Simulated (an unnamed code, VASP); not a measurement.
**Cu in VASP and in the unnamed code**

```
Cu
1.0
     0.00000    1.78616    1.78616
     1.78616    0.00000    1.78616
     1.78616    1.78616    0.00000
Cu
1
Cartesian
  0.0000 0.0000 0.0000
```

Alike in both runs: functional PBE; dispersion D4; k mesh 20 × 20 × 20; occupations gaussian, width 0.1 eV; no spin polarisation.

The unnamed code relaxed the structure, and its values are those at the end. VASP's run is a single point on that final structure, the one shown.

|  | VASP | unnamed code |
| --- | --- | --- |
| version | VASP 6.6.1 | unnamed code |
| potentials or method | VASP PAW PBE potentials, release 64 (Cu) | scalar-relativistic, plane waves, PAW |
| plane-wave cutoff (eV) | 600 | 420 |
| valence electrons in the cell | 11 | 19 |

```csv
,VASP,unnamed code,unnamed code less VASP
gap on the k mesh at the Fermi level (eV),none,none,-
pressure (GPa),0.7,0.0,-0.72
```

A gap of «none» marks a metal or a gap that the smearing closes. VASP's potentials hold 11 valence electrons a cell and the unnamed code's 19, so a difference there can come from the potentials and not from the codes.

Cost of the runs:

|  | VASP | unnamed code |
| --- | --- | --- |
| wall time | not given | 4.7 s |
| run on | 1 core | 2 threads |
| processor | Intel Xeon 8481C | AMD EPYC 7R13 (Zen 3) |
| launch command | `mpirun -np 1 vasp_std > vasp.out` | `dft run input.yaml --threads 2 --pin off --max-ram 22528MiB --backend cpu --events-out ev --progress --plain --runs-dir out` |

Each run was timed once on a host shared with other jobs, which can slow it. The unnamed code's time covers its whole relaxation, of 4 steps. The unnamed code was a development build.
